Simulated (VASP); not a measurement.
# Si (Fm-3m) in VASP: single point with PBE

Aim: the single point of Si with PBE.

Program: VASP 6.6.1. These are calculated values, not measurements. Logs are shortened: lines on timing, memory, paths and dates and some standing lists are left out, and cuts for length are marked.

## (1) The cell of the first run

It takes space group Fm-3m (No. 225, cubic). Conventional cell: a = 3.340 Å, b = 3.340 Å, c = 3.340 Å, α = 90.00°, β = 90.00°, γ = 90.00°. Within 3.1 Å of Si (site symmetry m-3m) lie 12 Si at 2.36 Å.

This isn't the form of Si at room conditions, which is diamond.

## (2) Single point, PBE

The input, INCAR:

```
SYSTEM = Si
ALGO     = Normal         ! electronic algorithm
EDIFF    = 1E-6           ! SCF threshold, eV
ENCUT    = 500            ! plane-wave cutoff, eV
GGA      = PE             ! functional
GGA_COMPAT= .False.      
ISIF     = 2              ! what is computed and relaxed
ISMEAR   = 0              ! smearing method
LASPH    = .True.         ! aspherical terms in the spheres
LCHARG   = .True.         ! write CHGCAR
LELF     = .True.         ! ELF
LREAL    = .False.        ! projectors in reciprocal space
LVHAR    = .True.       
LWAVE    = .False.        ! write WAVECAR
NBANDS   = 36             ! bands
NELM     = 120            ! most SCF steps
PREC     = Accurate       ! precision mode
SIGMA    = 0.1            ! smearing width, eV
```

The input, KPOINTS:

```
k-points
0
Gamma
  3 4 4
  0 0 0
```

The input, POSCAR:

```
Si
1.0
    0.0000000000      5.0100000000      5.0100000000
    3.3400000000      0.0000000000      3.3400000000
    3.3400000000      3.3400000000      0.0000000000
Si
12
Direct
    0.0000000000      0.0000000000      0.0000000000
    0.0000000000      0.0000000000      0.5000000000
    0.0000000000      0.5000000000      0.0000000000
    0.0000000000      0.5000000000      0.5000000000
    0.3333333333      0.0000000000      0.0000000000
    0.3333333333      0.0000000000      0.5000000000
    0.3333333333      0.5000000000      0.0000000000
    0.3333333333      0.5000000000      0.5000000000
    0.6666666667      0.0000000000      0.0000000000
    0.6666666667      0.0000000000      0.5000000000
    0.6666666667      0.5000000000      0.0000000000
    0.6666666667      0.5000000000      0.5000000000
```

Potentials or basis: VASP PAW PBE potentials, release 64 (Si).

Started as:

```console
cat potpaw_PBE.64/Si/POTCAR > POTCAR
mpirun -np 1 vasp_std > vasp.out
```

OUTCAR:

```text
SYSTEM = Si
   EDIFF = 1E-6
   ENCUT = 500
   GGA = PE
   ISIF = 2
   ISMEAR = 0
   LASPH = .True.
   LREAL = .False.
   NELM = 120
   PREC = Accurate

 ion  position               nearest neighbor table
   1  0.000  0.000  0.000-   5 2.36   9 2.36  10 2.36  11 2.36   6 2.36   7 2.36   2 2.36   4 2.36
                             2 2.36   3 2.36   4 2.36   3 2.36
   2  0.000  0.000  0.500-   6 2.36  10 2.36   9 2.36  12 2.36   5 2.36   8 2.36   1 2.36   3 2.36
                             1 2.36   3 2.36   4 2.36   4 2.36
   3  0.000  0.500  0.000-   7 2.36  11 2.36   9 2.36  12 2.36   8 2.36   5 2.36   2 2.36   4 2.36
                             1 2.36   1 2.36   2 2.36   4 2.36
   4  0.000  0.500  0.500-   8 2.36  12 2.36  11 2.36  10 2.36   7 2.36   6 2.36   1 2.36   3 2.36
                             2 2.36   1 2.36   2 2.36   3 2.36
   5  0.333  0.000  0.000-   1 2.36   2 2.36   3 2.36   6 2.36   7 2.36   6 2.36   8 2.36   7 2.36
                             8 2.36  10 2.36  11 2.36   9 2.36
   6  0.333  0.000  0.500-   2 2.36   1 2.36   4 2.36   5 2.36   8 2.36   5 2.36   7 2.36   7 2.36
                             8 2.36   9 2.36  12 2.36  10 2.36
   7  0.333  0.500  0.000-   3 2.36   1 2.36   4 2.36   5 2.36   8 2.36   6 2.36   8 2.36   5 2.36
                             6 2.36  12 2.36   9 2.36  11 2.36
   8  0.333  0.500  0.500-   4 2.36   3 2.36   2 2.36   6 2.36   7 2.36   5 2.36   7 2.36   5 2.36
                             6 2.36  11 2.36  10 2.36  12 2.36
   9  0.667  0.000  0.000-   1 2.36   2 2.36   3 2.36  10 2.36  10 2.36  12 2.36  11 2.36  11 2.36
                            12 2.36   6 2.36   7 2.36   5 2.36
  10  0.667  0.000  0.500-   2 2.36   1 2.36   4 2.36   9 2.36   9 2.36  11 2.36  12 2.36  11 2.36
                            12 2.36   5 2.36   8 2.36   6 2.36
  11  0.667  0.500  0.000-   3 2.36   4 2.36   1 2.36   9 2.36  10 2.36  12 2.36  12 2.36   9 2.36
                            10 2.36   5 2.36   8 2.36   7 2.36
  12  0.667  0.500  0.500-   4 2.36   3 2.36   2 2.36  10 2.36   9 2.36  11 2.36  11 2.36   9 2.36
                            10 2.36   6 2.36   7 2.36   8 2.36

  LATTYP: Found a face centered orthorhombic cell.
 ALAT       =     4.7234732983
 B/A-ratio  =     1.7320508076
 C/A-ratio  =     2.4494897428

  Lattice vectors:

 A1 = (   0.0000000000,   5.0100000000,   5.0100000000)
 A2 = (  -3.3400000000,   1.6700000000,   5.0100000000)
 A3 = (   3.3400000000,   0.0000000000,   3.3400000000)

Analysis of symmetry for initial positions (statically):
=====================================================================
 Subroutine PRICEL returns following result:

  LATTYP: Found a face centered cubic cell.
 ALAT       =     3.3400000000

  Lattice vectors:

 A1 = (   0.0000000000,   1.6699999998,   1.6699999998)
 A2 = (   1.6700000000,   0.0000000000,   1.6700000000)
 A3 = (   1.6700000000,   1.6700000000,   0.0000000000)

  12 primitive cells build up your supercell.

 Routine SETGRP: Setting up the symmetry group for a
 face centered orthorhombic supercell.

 Subroutine GETGRP returns: Found  4 space group operations
 (whereof  4 operations were pure point group operations)
 out of a pool of  8 trial point group operations.

The static configuration has the point symmetry C_2h.

Analysis of symmetry for dynamics (positions and initial velocities):
=====================================================================
 Subroutine PRICEL returns following result:

  LATTYP: Found a face centered cubic cell.
 ALAT       =     3.3400000000

  Lattice vectors:

 A1 = (   0.0000000000,   1.6699999998,   1.6699999998)
 A2 = (   1.6700000000,   0.0000000000,   1.6700000000)
 A3 = (   1.6700000000,   1.6700000000,   0.0000000000)

  12 primitive cells build up your supercell.

 Routine SETGRP: Setting up the symmetry group for a
 face centered orthorhombic supercell.

 Subroutine GETGRP returns: Found  4 space group operations
 (whereof  4 operations were pure point group operations)
 out of a pool of  8 trial point group operations.

The dynamic configuration has the point symmetry C_2h.

 Subroutine INISYM returns: Found  4 space group operations
 (whereof  4 operations are pure point group operations),
 and found    12 'primitive' translations

[... 55 lines left out ...]
|        whereas your k-lattice is base-centered monoclinic.                  |
|                                                                             |
|     Results are often still useful ...                                      |
|                                                                             |
 -----------------------------------------------------------------------------

 WARNING: IBZKPT: internal override: KBLOWUP is changed to .FALSE.
      ... skipping the blow-up phase ...

 Subroutine IBZKPT returns following result:
 ===========================================

 Found     17 irreducible k-points:

 Following reciprocal coordinates:
            Coordinates               Weight
  0.000000  0.000000  0.000000      1.000000
  0.333333  0.000000  0.000000      2.000000
  0.000000  0.250000  0.000000      4.000000
  0.333333  0.250000  0.000000      4.000000
 -0.333333  0.250000  0.000000      4.000000
  0.000000  0.500000  0.000000      2.000000
[... 9 lines left out ...]
  0.000000  0.500000  0.500000      1.000000
  0.333333  0.500000  0.500000      2.000000
   k-points           NKPTS =     17   k-points in BZ     NKDIM =     17   number of bands    NBANDS=     36
   number of dos      NEDOS =    301   number of ions     NIONS =     12
   total plane-waves  NPLWV =  69984
   dimension x,y,z NGX =    54 NGY =   36 NGZ =   36
   dimension x,y,z NGXF=   108 NGYF=   72 NGZF=   72
   ions per type =              12
   NGX,Y,Z   is equivalent  to a cutoff of  12.67, 12.67, 12.67 a.u.
   NGXF,Y,Z  is equivalent  to a cutoff of  25.34, 25.34, 25.34 a.u.
 SYSTEM =  Si
   PREC   = accura    normal or accurate (medium, high low for compatibility)
   ISTART =      0    job   : 0-new  1-cont  2-samecut
   ICHARG =      2    charge: 1-file 2-atom 10-const
   ISPIN  =      1    spin polarized calculation?
   LNONCOLLINEAR =      F non collinear calculations
   LSORBIT =      F    spin-orbit coupling
   LASPH  =      T    aspherical Exc in radial PAW
   ENCUT  =  500.0 eV  36.75 Ry    6.06 a.u.  12.92  8.61  8.61*2*pi/ulx,y,z
   NELM   =    120;   NELMIN=  2; NELMDL= -5     # of ELM steps
   EDIFF  = 0.1E-05   stopping-criterion for ELM
   LREAL  =      F    real-space projection
   EDIFFG = 0.1E-04   stopping-criterion for IOM
   NSW    =      0    number of steps for IOM
   IBRION =     -1    ionic relax: 0-MD 1-quasi-New 2-CG
   NFREE  =      0    steps in history (QN), initial steepest desc. (CG)
   ISIF   =      2    stress and relaxation
   ISYM   =      2    0-nonsym 1-usesym 2-fastsym
   POTIM  = 0.5000    time-step for ionic-motion
   TEBEG  =    0.0;   TEEND  =   0.0 temperature during run
   PSTRESS=    0.0 pullay stress
   NELECT =      48.0000    total number of electrons
   NUPDOWN=      -1.0000    fix difference up-down
   EMIN   =  10.00;   EMAX   =-10.00  energy-range for DOS
   EFERMI =   0.00;   METHOD = LEGACY
   ISMEAR =     0;   SIGMA  =   0.10  broadening in eV -4-tet -1-fermi 0-gaus
   EFERMI_NEDOS =   21; number of points for ismear=-14 and -15
   IALGO  =     38    algorithm
   IMIX   =      4    mixing-type and parameters
     AMIX     =   0.40;   BMIX     =  1.00
     AMIX_MAG =   1.60;   BMIX_MAG =  1.00
  volume/ion in A,a.u.               =       9.31        62.86
  Fermi-wavevector in a.u.,A,eV,Ry     =   1.235099  2.333998 20.755266  1.525469
  Thomas-Fermi vector in A             =   2.369762
   LORBIT       =      0    0 simple, 1 ext, 2 COOP (PROOUT), +10 PAW based schemes
   GGA     = PE    functional components
   LHFCALC =     F    Hartree Fock is set to
   AEXX    =    0.0000 exact exchange contribution
   IVDW    =     0    specifies the selected vdW correction
   LEPSILON=     F    determine dielectric tensor
   LRPA    =     F    only Hartree local field effects (RPA)
 non-spin polarized calculation
 Gauss-broadening in eV      SIGMA  =   0.10
  energy-cutoff  :      500.00
  volume of cell :      111.78
 maximum number of plane-waves:      2859
 NGX is ok and might be reduce to    54

 number of electron      47.9999997 magnetization

 Free energy of the ion-electron system (eV)
  ---------------------------------------------------
  ext. energy  EPLUGINS =         0.00000000
  ---------------------------------------------------
  free energy    TOTEN  =       -46.26624639 eV

  energy without entropy =      -46.24367389  energy(sigma->0) =      -46.25496014

 E-fermi :  16.9970     XC(G=0): -13.0690

 val. band max:       16.9809509009   @ k =   0.3333   0.5000   0.2500
 cond. band min:      17.0027923461   @ k =   0.3333   0.5000   0.0000
 fundamental gap:      0.0218414452
 Fermi energy:        16.9969873911

 k-point     1 :       0.0000    0.0000    0.0000
  band No.  band energies     occupation
      1      -2.0741      2.00000
      2       2.1908      2.00000
      3       2.1908      2.00000
      4       6.3053      2.00000
      5       6.3053      2.00000
      6       6.9176      2.00000
[... 652 lines left out ...]
     35      21.4670      0.00000
     36      21.9964      0.00000

------------------------ aborting loop because EDIFF is reached ----------------------------------------

  FORCE on cell =-STRESS in cart. coord.  units (eV):
  Direction    XX          YY          ZZ          XY          YZ          ZX
  --------------------------------------------------------------------------------------
  -------------------------------------------------------------------------------------
  Total       60.1901384     69.4623007     69.4623007     -2.9054251     -1.7474268     -2.9054251
  in kB      862.7307333    995.6325607    995.6325607    -41.6446873    -25.0466086    -41.6446872
  external PRESSURE =     951.3319516 kB  Pullay stress =       0.0000000 kB

 VOLUME and BASIS-vectors are now :
 -----------------------------------------------------------------------------
  energy-cutoff  :      500.00
  volume of cell :      111.78
      direct lattice vectors                 reciprocal lattice vectors
     0.000000000  5.010000000  5.010000000    -0.099800399  0.099800399  0.099800399
     3.340000000  0.000000000  3.340000000     0.149700599 -0.149700599  0.149700599
     3.340000000  3.340000000  0.000000000     0.149700599  0.149700599 -0.149700599

 POSITION                                       TOTAL-FORCE (eV/Angst)
 -----------------------------------------------------------------------------------
      0.00000      0.00000      0.00000        -0.000000     -0.000000      0.000000
      1.67000      1.67000      0.00000         0.000000     -0.000000      0.000000
      1.67000      0.00000      1.67000         0.000000      0.000000      0.000000
      3.34000      1.67000      1.67000         0.000000      0.000000      0.000000
      0.00000      1.67000      1.67000        -0.000000     -0.000000     -0.000000
      1.67000      3.34000      1.67000        -0.000000     -0.000000     -0.000000
      1.67000      1.67000      3.34000        -0.000000     -0.000000     -0.000000
      3.34000      3.34000      3.34000        -0.000000     -0.000000     -0.000000
      0.00000      3.34000      3.34000         0.000000      0.000000      0.000000
      1.67000      5.01000      3.34000         0.000000      0.000000      0.000000
      1.67000      3.34000      5.01000         0.000000      0.000000      0.000000
      3.34000      5.01000      5.01000         0.000000      0.000000      0.000000
 -----------------------------------------------------------------------------------
    total drift:                               -0.000000     -0.000000     -0.000000

  FREE ENERGIE OF THE ION-ELECTRON SYSTEM (eV)
  ---------------------------------------------------
  free  energy   TOTEN  =       -46.2662463911 eV

  energy  without entropy=      -46.2436738883  energy(sigma->0) =      -46.25496014
```

Wall time 63 s (1 thread of Intel Xeon 8259CL, shared host); peak memory 0.25 GiB.

Results:

```
Free energy            : -46.2662 eV
Pressure               : 95.1 GPa
Band gap on the k mesh : zero (bands 24 and 25 overlap by 1.73 eV)
```

Caveat: the k points lie up to 0.41 Å⁻¹ apart, too coarse for converged energies and pressures of a metal.

The gap in the log of VASP goes by the Fermi energy; the results here count the filled bands.